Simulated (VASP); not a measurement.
Crystal: BaTe.

```xyz
2
Lattice="0.0000 3.5324 3.5324 3.5324 0.0000 3.5324 3.5324 3.5324 0.0000" Properties=species:S:1:pos:R:3 pbc="T T T"
Ba    0.0000    0.0000    0.0000
Te    3.5324    3.5324    3.5324
```

| Quantity | Value |
| --- | --- |
| Program | VASP 6.6.1 |
| Task | relaxation of cell and atoms |
| Functional | PBEsol |
| Potentials or basis | VASP PAW PBE potentials, release 64 (Ba_sv, Te) |
| Cutoff | 600 eV |
| k mesh | 6 × 6 × 6 |
| Occupations | fermi-dirac, width 0.02 eV |
| Spin | no spin polarisation |

At the start: pressure -1.2 GPa; volume 44.08 Å³/atom.

How do energy, volume and symmetry change on relaxing?

Over 3 steps the energy falls by 6.8 meV/atom and the volume is 42.31 Å³/atom (-4.0 %); space group Fm-3m (No. 225, to 0.1 Å) before and after.

The path:
| step | energy change (eV) | largest force (eV/Å) | pressure (GPa) | volume (Å³) |
| --- | --- | --- | --- | --- |
| 1 | 0.0000 | 0.0000 | -1.18 | 88.15 |
| 2 | -0.0132 | 0.0000 | 0.21 | 84.07 |
| 3 | -0.0136 | 0.0000 | 0.00 | 84.62 |

Final structure:
```cif
data_structure
_symmetry_space_group_name_H-M 'P 1'
_symmetry_Int_Tables_number 1
_cell_length_a 4.9279
_cell_length_b 4.9279
_cell_length_c 4.9279
_cell_angle_alpha 60.000
_cell_angle_beta 60.000
_cell_angle_gamma 60.000
_cell_volume 84.62
loop_
_atom_site_label
_atom_site_type_symbol
_atom_site_fract_x
_atom_site_fract_y
_atom_site_fract_z
_atom_site_occupancy
Ba1 Ba 0.00000 0.00000 0.00000 1
Te1 Te 0.50000 0.50000 0.50000 1
```

Caveat: the PAW data sets were made with another functional, which shifts forces and pressure a little.

Time and hardware: the PBEsol cell relaxation behind this (2 atoms in its input) took 54 s on one MPI rank of Intel Xeon Platinum 8275CL (Skylake/Cascade Lake). Command: `mpirun -np 1 vasp_std > vasp.out`. The host was shared with other jobs.
